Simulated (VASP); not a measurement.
# LaTiO3 (Pm-3m) in VASP: further runs

LaTiO3 is run at these levels: LDA+U; tasks: single point.

Everything below comes from runs of VASP 6.6.1. Logs are shortened: lines on timing, memory, paths and dates and some standing lists are left out, and cuts for length are marked.

### 1 The cell of the first run

Symmetry: Pm-3m, No. 221, cubic system. Conventional cell: a = 3.920 Å, b = 3.920 Å, c = 3.920 Å, α = 90.00°, β = 90.00°, γ = 90.00°. Within 3.7 Å of La (site symmetry m-3m) lie 12 O at 2.77 Å and 8 Ti at 3.39 Å. Ti (site symmetry m-3m) has 6 O at 1.96 Å within 2.6 Å. Within 2.6 Å of O (site symmetry 4/mmm) lie 2 Ti at 1.96 Å.

### 2 Single point, LDA+U, collinear spin

Input file INCAR:

```
SYSTEM = LaTiO3
ALGO = Normal
EDIFF = 1E-6
ENCUT = 1340
GGA = CA
GGA_COMPAT = .False.
ISIF = 2
ISMEAR = 0
ISPIN = 2
LASPH = .True.
LCHARG = .True.
LDAU = .True.
LDAUJ = 0 0 0
LDAUL = -1 2 -1
LDAUPRINT = 1
LDAUTYPE = 2
LDAUU = 0 5 0
LELF = .True.
LMAXMIX = 6
LORBIT = 11
LREAL = .False.
LVHAR = .True.
LWAVE = .False.
MAGMOM = 0.13 0.55 -0.03 -0.03 -0.03
NBANDS = 32
NELM = 200
PREC = Accurate
SIGMA = 0.05
```

Input file KPOINTS:

```
k-points
0
Gamma
  5 5 5
  0 0 0
```

Input file POSCAR:

```
LaTiO3
1.0
    3.9200046000      0.0000000000      0.0000000000
    0.0000000000      3.9200046000      0.0000000000
    0.0000000000      0.0000000000      3.9200046000
La Ti O
1 1 3
Direct
    0.0000000000      0.0000000000      0.0000000000
    0.5000000000      0.5000000000      0.5000000000
    0.0000000000      0.5000000000      0.5000000000
    0.5000000000      0.5000000000      0.0000000000
    0.5000000000      0.0000000000      0.5000000000
```

Potentials or basis: VASP PAW LDA potentials, release 64 (La, Ti_sv, O_h).

On the command line:

```sh
$ cat potpaw_LDA.64/La/POTCAR potpaw_LDA.64/Ti_sv/POTCAR potpaw_LDA.64/O_h/POTCAR > POTCAR
$ mpirun -np 1 vasp_std > vasp.out
```

OUTCAR:

```text
SYSTEM = LaTiO3
   EDIFF = 1E-6
   ENCUT = 1340
   GGA = CA
   ISIF = 2
   ISMEAR = 0
   ISPIN = 2
   LASPH = .True.
   LORBIT = 11
   LREAL = .False.
   NELM = 200
   PREC = Accurate

 ion  position               nearest neighbor table
   1  0.000  0.000  0.000-
   2  0.500  0.500  0.500-   3 1.96   4 1.96   5 1.96   4 1.96   5 1.96   3 1.96
   3  0.000  0.500  0.500-   2 1.96   2 1.96
   4  0.500  0.500  0.000-   2 1.96   2 1.96
   5  0.500  0.000  0.500-   2 1.96   2 1.96

  LATTYP: Found a simple cubic cell.
 ALAT       =     3.9200046000

  Lattice vectors:

 A1 = (   3.9200046000,   0.0000000000,   0.0000000000)
 A2 = (   0.0000000000,   3.9200046000,   0.0000000000)
 A3 = (   0.0000000000,   0.0000000000,   3.9200046000)

Analysis of symmetry for initial positions (statically):
=====================================================================
 Subroutine PRICEL returns:
 Original cell was already a primitive cell.

 Routine SETGRP: Setting up the symmetry group for a
 simple cubic supercell.

 Subroutine GETGRP returns: Found 48 space group operations
 (whereof 48 operations were pure point group operations)
 out of a pool of 48 trial point group operations.

The static configuration has the point symmetry O_h .

Analysis of symmetry for dynamics (positions and initial velocities):
=====================================================================
 Subroutine PRICEL returns:
 Original cell was already a primitive cell.

 Routine SETGRP: Setting up the symmetry group for a
 simple cubic supercell.

 Subroutine GETGRP returns: Found 48 space group operations
 (whereof 48 operations were pure point group operations)
 out of a pool of 48 trial point group operations.

The dynamic configuration has the point symmetry O_h .

Analysis of structural, dynamic, and magnetic symmetry:
=====================================================================
 Subroutine PRICEL returns:
 Original cell was already a primitive cell.

 Routine SETGRP: Setting up the symmetry group for a
 simple cubic supercell.

 Subroutine GETGRP returns: Found 48 space group operations
 (whereof 48 operations were pure point group operations)
 out of a pool of 48 trial point group operations.

The overall configuration has the point symmetry O_h .

 Subroutine INISYM returns: Found 48 space group operations
 (whereof 48 operations are pure point group operations),
 and found     1 'primitive' translations

----------------------------------------------------------------------------------------

                                     Primitive cell

  volume of cell :      60.2365

  direct lattice vectors                    reciprocal lattice vectors
     3.920004600  0.000000000  0.000000000     0.255101741  0.000000000  0.000000000
     0.000000000  3.920004600  0.000000000     0.000000000  0.255101741  0.000000000
     0.000000000  0.000000000  3.920004600     0.000000000  0.000000000  0.255101741

  length of vectors
     3.920004600  3.920004600  3.920004600     0.255101741  0.255101741  0.255101741

  position of ions in fractional coordinates (direct lattice)
     0.000000000  0.000000000  0.000000000
     0.500000000  0.500000000  0.500000000
     0.000000000  0.500000000  0.500000000
     0.500000000  0.500000000  0.000000000
     0.500000000  0.000000000  0.500000000

  ion indices of the primitive-cell ions
   primitive index   ion index
                 1           1
                 2           2
                 3           3
                 4           4
                 5           5

----------------------------------------------------------------------------------------

 KPOINTS: k-points

Automatic generation of k-mesh.
 Grid dimensions read from file:
 generate k-points for:    5    5    5

 Generating k-lattice:

  Cartesian coordinates                     Fractional coordinates (reciprocal lattice)
     0.051020348  0.000000000  0.000000000     0.200000000  0.000000000  0.000000000
     0.000000000  0.051020348  0.000000000     0.000000000  0.200000000  0.000000000
     0.000000000  0.000000000  0.051020348     0.000000000  0.000000000  0.200000000
[... 26 lines left out ...]
   total plane-waves  NPLWV = 110592
   dimension x,y,z NGX =    48 NGY =   48 NGZ =   48
   dimension x,y,z NGXF=    96 NGYF=   96 NGZF=   96
   ions per type =               1   1   3
   NGX,Y,Z   is equivalent  to a cutoff of  20.36, 20.36, 20.36 a.u.
   NGXF,Y,Z  is equivalent  to a cutoff of  40.71, 40.71, 40.71 a.u.
 SYSTEM =  LaTiO3
   PREC   = accura    normal or accurate (medium, high low for compatibility)
   ISTART =      0    job   : 0-new  1-cont  2-samecut
   ICHARG =      2    charge: 1-file 2-atom 10-const
   ISPIN  =      2    spin polarized calculation?
   LNONCOLLINEAR =      F non collinear calculations
   LSORBIT =      F    spin-orbit coupling
   LASPH  =      T    aspherical Exc in radial PAW
   ENCUT  = 1340.0 eV  98.49 Ry    9.92 a.u.  11.70 11.70 11.70*2*pi/ulx,y,z
   NELM   =    200;   NELMIN=  2; NELMDL= -5     # of ELM steps
   EDIFF  = 0.1E-05   stopping-criterion for ELM
   LREAL  =      F    real-space projection
[... 7 lines left out ...]
   TEBEG  =    0.0;   TEEND  =   0.0 temperature during run
   PSTRESS=    0.0 pullay stress
   NELECT =      41.0000    total number of electrons
   NUPDOWN=      -1.0000    fix difference up-down
   EMIN   =  10.00;   EMAX   =-10.00  energy-range for DOS
   EFERMI =   0.00;   METHOD = LEGACY
   ISMEAR =     0;   SIGMA  =   0.05  broadening in eV -4-tet -1-fermi 0-gaus
   EFERMI_NEDOS =   21; number of points for ismear=-14 and -15
   IALGO  =     38    algorithm
   IMIX   =      4    mixing-type and parameters
     AMIX     =   0.40;   BMIX     =  1.00
     AMIX_MAG =   1.60;   BMIX_MAG =  1.00
  volume/ion in A,a.u.               =      12.05        81.30
  Fermi-wavevector in a.u.,A,eV,Ry     =   1.440068  2.721333 28.215689  2.073795
  Thomas-Fermi vector in A             =   2.558853
   LORBIT       =     11    0 simple, 1 ext, 2 COOP (PROOUT), +10 PAW based schemes
 LDA+U is selected, type is set to LDAUTYPE =  2
   angular momentum for each species LDAUL =    -1    2   -1
   U (eV)           for each species LDAUU =   0.0  5.0  0.0
   J (eV)           for each species LDAUJ =   0.0  0.0  0.0
   GGA     = CA    functional components
   LHFCALC =     F    Hartree Fock is set to
   AEXX    =    0.0000 exact exchange contribution
   IVDW    =     0    specifies the selected vdW correction
   LEPSILON=     F    determine dielectric tensor
   LRPA    =     F    only Hartree local field effects (RPA)
 spin polarized calculation
 Gauss-broadening in eV      SIGMA  =   0.05
  energy-cutoff  :     1340.00
  volume of cell :       60.24
 maximum number of plane-waves:      6743
 NGX is ok and might be reduce to    48

 number of electron      41.0000001 magnetization       0.0234634

atom =   2  type =  2  l = 2

 onsite density matrix

spin component  1

  0.0877  0.0000  0.0000  0.0000  0.0000
  0.0000  0.0877  0.0000 -0.0000 -0.0000
  0.0000  0.0000  0.2072  0.0000 -0.0000
  0.0000 -0.0000  0.0000  0.0877  0.0000
  0.0000 -0.0000 -0.0000  0.0000  0.2072

spin component  2

  0.2438  0.0000  0.0000  0.0000  0.0000
  0.0000  0.2438 -0.0000  0.0000  0.0000
  0.0000 -0.0000  0.2144 -0.0000 -0.0000
  0.0000  0.0000 -0.0000  0.2438  0.0000
  0.0000  0.0000 -0.0000  0.0000  0.2144

 occupancies and eigenvectors

  o =  0.0877  v =  0.0000  0.6948 -0.0000 -0.7192 -0.0000  0.0000  0.0000  0.0000  0.0000  0.0000      0.0000  0.0000  0.0000  0.0000  0.0000  0.0000  0.0000  0.0000  0.0000  0.0000
  o =  0.0877  v =  0.0000  0.7192 -0.0000  0.6948 -0.0000  0.0000  0.0000  0.0000  0.0000  0.0000      0.0000  0.0000  0.0000  0.0000  0.0000  0.0000  0.0000  0.0000  0.0000  0.0000
  o =  0.0877  v =  1.0000  0.0000  0.0000  0.0000  0.0000  0.0000  0.0000  0.0000  0.0000  0.0000      0.0000  0.0000  0.0000  0.0000  0.0000  0.0000  0.0000  0.0000  0.0000  0.0000
  o =  0.2072  v =  0.0000 -0.0000  0.0023 -0.0000 -1.0000  0.0000  0.0000  0.0000  0.0000  0.0000      0.0000  0.0000  0.0000  0.0000  0.0000  0.0000  0.0000  0.0000  0.0000  0.0000
  o =  0.2072  v =  0.0000  0.0000  1.0000  0.0000  0.0023  0.0000  0.0000  0.0000  0.0000  0.0000      0.0000  0.0000  0.0000  0.0000  0.0000  0.0000  0.0000  0.0000  0.0000  0.0000
  o =  0.2144  v =  0.0000  0.0000  0.0000  0.0000  0.0000  0.0000 -0.0000  0.0163  0.0000  0.9999      0.0000  0.0000  0.0000  0.0000  0.0000  0.0000  0.0000  0.0000  0.0000  0.0000
  o =  0.2144  v =  0.0000  0.0000  0.0000  0.0000  0.0000  0.0000 -0.0000 -0.9999 -0.0000  0.0163      0.0000  0.0000  0.0000  0.0000  0.0000  0.0000  0.0000  0.0000  0.0000  0.0000
  o =  0.2438  v =  0.0000  0.0000  0.0000  0.0000  0.0000  0.0000  0.8281 -0.0000 -0.5606  0.0000      0.0000  0.0000  0.0000  0.0000  0.0000  0.0000  0.0000  0.0000  0.0000  0.0000
  o =  0.2438  v =  0.0000  0.0000  0.0000  0.0000  0.0000  0.0000  0.5606 -0.0000  0.8281 -0.0000      0.0000  0.0000  0.0000  0.0000  0.0000  0.0000  0.0000  0.0000  0.0000  0.0000
  o =  0.2438  v =  0.0000  0.0000  0.0000  0.0000  0.0000  1.0000  0.0000  0.0000  0.0000  0.0000      0.0000  0.0000  0.0000  0.0000  0.0000  0.0000  0.0000  0.0000  0.0000  0.0000

 number of electron      41.0000001 magnetization      -0.7290346

 Free energy of the ion-electron system (eV)
  ---------------------------------------------------
  ext. energy  EPLUGINS =         0.00000000
  ---------------------------------------------------
  free energy    TOTEN  =       -44.24779312 eV

  energy without entropy =      -44.24674017  energy(sigma->0) =      -44.24726664

 E-fermi :  11.2785     XC(G=0): -12.1701

 val. band max:       11.1944479406   @ k =   0.4000   0.0000   0.0000
 cond. band min:      11.2926950587   @ k =   0.2000   0.2000   0.2000
 fundamental gap:      0.0982471181
 Fermi energy:        11.2784714627

 spin component 1

 k-point     1 :       0.0000    0.0000    0.0000
  band No.  band energies     occupation
      1     -47.2795      1.00000
      2     -23.9773      1.00000
      3     -23.9773      1.00000
      4     -23.9773      1.00000
      5     -22.5645      1.00000
      6      -9.4497      1.00000
[... 339 lines left out ...]
     31      14.2415      0.00000
     32      14.2417      0.00000
 Fermi energy:        11.2784714627

 spin component 2

 k-point     1 :       0.0000    0.0000    0.0000
  band No.  band energies     occupation
      1     -47.7243      1.00000
      2     -24.4102      1.00000
      3     -24.4102      1.00000
      4     -24.4102      1.00000
      5     -22.6286      1.00000
      6      -9.4647      1.00000
[... 339 lines left out ...]
     31      13.5445      0.00000
     32      13.5457      0.00000

------------------------ aborting loop because EDIFF is reached ----------------------------------------

  FORCE on cell =-STRESS in cart. coord.  units (eV):
  Direction    XX          YY          ZZ          XY          YZ          ZX
  --------------------------------------------------------------------------------------
  -------------------------------------------------------------------------------------
  Total       -0.3206572     -0.3206572     -0.3206572      0.0000000      0.0000000      0.0000000
  in kB       -8.5288780     -8.5288780     -8.5288780      0.0000000      0.0000000      0.0000000
  external PRESSURE =      -8.5288780 kB  Pullay stress =       0.0000000 kB

 VOLUME and BASIS-vectors are now :
 -----------------------------------------------------------------------------
  energy-cutoff  :     1340.00
  volume of cell :       60.24
      direct lattice vectors                 reciprocal lattice vectors
     3.920004600  0.000000000  0.000000000     0.255101741  0.000000000  0.000000000
     0.000000000  3.920004600  0.000000000     0.000000000  0.255101741  0.000000000
     0.000000000  0.000000000  3.920004600     0.000000000  0.000000000  0.255101741

 POSITION                                       TOTAL-FORCE (eV/Angst)
 -----------------------------------------------------------------------------------
      0.00000      0.00000      0.00000         0.000000      0.000000      0.000000
      1.96000      1.96000      1.96000         0.000000      0.000000      0.000000
      0.00000      1.96000      1.96000         0.000000      0.000000      0.000000
      1.96000      1.96000      0.00000         0.000000      0.000000      0.000000
      1.96000      0.00000      1.96000         0.000000      0.000000      0.000000
 -----------------------------------------------------------------------------------
    total drift:                                0.000000     -0.000000     -0.000000

  FREE ENERGIE OF THE ION-ELECTRON SYSTEM (eV)
  ---------------------------------------------------
  free  energy   TOTEN  =       -44.2477931217 eV

  energy  without entropy=      -44.2467401660  energy(sigma->0) =      -44.24726664

 total charge

# of ion       s       p       d       f       tot
--------------------------------------------------
    1        2.009   5.664   0.528   0.268   8.470
    2        2.230   6.321   1.807   0.000  10.357
    3        1.027   2.340   0.000   0.000   3.367
    4        1.027   2.340   0.000   0.000   3.367
    5        1.027   2.340   0.000   0.000   3.367
--------------------------------------------------
tot          7.321  19.004   2.335   0.268  28.928

 magnetization (x)

# of ion       s       p       d       f       tot
--------------------------------------------------
    1       -0.001   0.001  -0.058  -0.078  -0.137
    2       -0.003  -0.004  -0.479   0.000  -0.486
    3        0.000   0.010   0.000   0.000   0.011
    4        0.000   0.010   0.000   0.000   0.011
    5        0.000   0.010   0.000   0.000   0.011
--------------------------------------------------
tot         -0.003   0.028  -0.538  -0.078  -0.591
```

Wall time 7.4 min (1 thread of AMD EPYC 7R43 (Zen 3), shared host); peak memory 0.35 GiB.

Results:

- Free energy: -44.2478 eV
- Pressure: -0.9 GPa
- Net moment: -0.73 μB per cell
- Site moments: La -0.14; Ti -0.49; O +0.01 μB
- Valence electrons inside the program's atomic spheres: La 8.47; Ti 10.36; O 3.37

Eigenvalues of the final occupation matrices:
| site | spin | trace | eigenvalues |
| --- | --- | --- | --- |
| site 2 d | 1 | 0.68 | 0.09 0.09 0.09 0.21 0.21 |
| site 2 d | 2 | 1.16 | 0.21 0.21 0.24 0.24 0.24 |

Caveat: a moment this small can come from the mesh or the smearing; spin-orbit coupling is left out, which moves the levels of the heavy elements.

(Part 1 of 2 ends here.)
